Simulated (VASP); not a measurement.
# Al3InSb4: single point with PBE

The system is Al3InSb4.

```
CELL_PARAMETERS angstrom
7.34779 -2.21674 0.00035
7.34779 2.21674 0.00035
-1.33560 0.00000 7.55778
ATOMIC_POSITIONS crystal
Al 0.99857 0.99857 0.99601
Al 0.50204 0.50204 0.50436
Al 0.24999 0.24999 0.75040
In 0.74928 0.74928 0.24902
Sb 0.55392 0.55392 0.18461
Sb 0.06461 0.06461 0.68834
Sb 0.81376 0.81376 0.92514
Sb 0.31783 0.31783 0.45213
```

```
Program                : VASP 6.6.1
Task                   : single point
Functional             : PBE
Potentials or basis    : VASP PAW PBE potentials, release 64 (Al, In_d, Sb)
Cutoff                 : 500 eV
k mesh                 : 6 × 6 × 4
Occupations            : fermi-dirac, width 0.02 eV
Spin                   : no spin polarisation
Dipole correction      : no
Further INCAR settings : ALGO = Normal; EDIFF = 1e-06; NBANDS = 31
```

| Property | Result |
| --- | --- |
| Pressure | 1.4 GPa |
| Largest force | 0.033 eV/Å |
| Band gap on the k mesh | 0.90 eV |

Forces in eV/Å, atoms in the order of the input:
```
Al   0.010  0.000 -0.004
Al   0.014  0.000  0.009
Al  -0.011  0.000  0.008
In  -0.009  0.000 -0.008
Sb  -0.032  0.000 -0.005
Sb  -0.004  0.000 -0.002
Sb   0.014  0.000 -0.026
Sb   0.018  0.000  0.028
```

Levels at points of the mesh, in eV from the valence-band top:
| k point | band 18 | band 19 | band 20 | band 21 | band 22 | band 23 | band 24 | band 25 |
| --- | --- | --- | --- | --- | --- | --- | --- | --- |
| (0.00, 0.00, 0.00) | -0.96 | -0.10 | -0.05 | 0.00 | 0.90 | 1.00 | 1.68 | 1.97 |
| (0.50, 0.00, 0.00) | -2.23 | -2.18 | -1.52 | -1.38 | 2.37 | 2.45 | 2.61 | 2.80 |
| (0.50, 0.50, 0.00) | -0.77 | -0.77 | -0.46 | -0.34 | 0.93 | 1.25 | 1.28 | 1.35 |
| (0.00, 0.00, 0.50) | -1.12 | -1.04 | -0.96 | -0.74 | 1.83 | 2.00 | 2.15 | 2.44 |
| (0.50, 0.00, 0.50) | -1.82 | -1.58 | -0.97 | -0.94 | 0.93 | 1.22 | 1.32 | 1.69 |
| (0.50, 0.50, 0.50) | -1.63 | -1.61 | -0.79 | -0.42 | 1.59 | 1.77 | 2.01 | 2.20 |

Wall time 13 min on 1 thread of Oxide Virtual Turin-like Processor (shared host), peak memory 0.6 GiB.

Caveat: spin-orbit coupling is left out, which moves the levels of the heavy elements. A k mesh can miss the band edges.
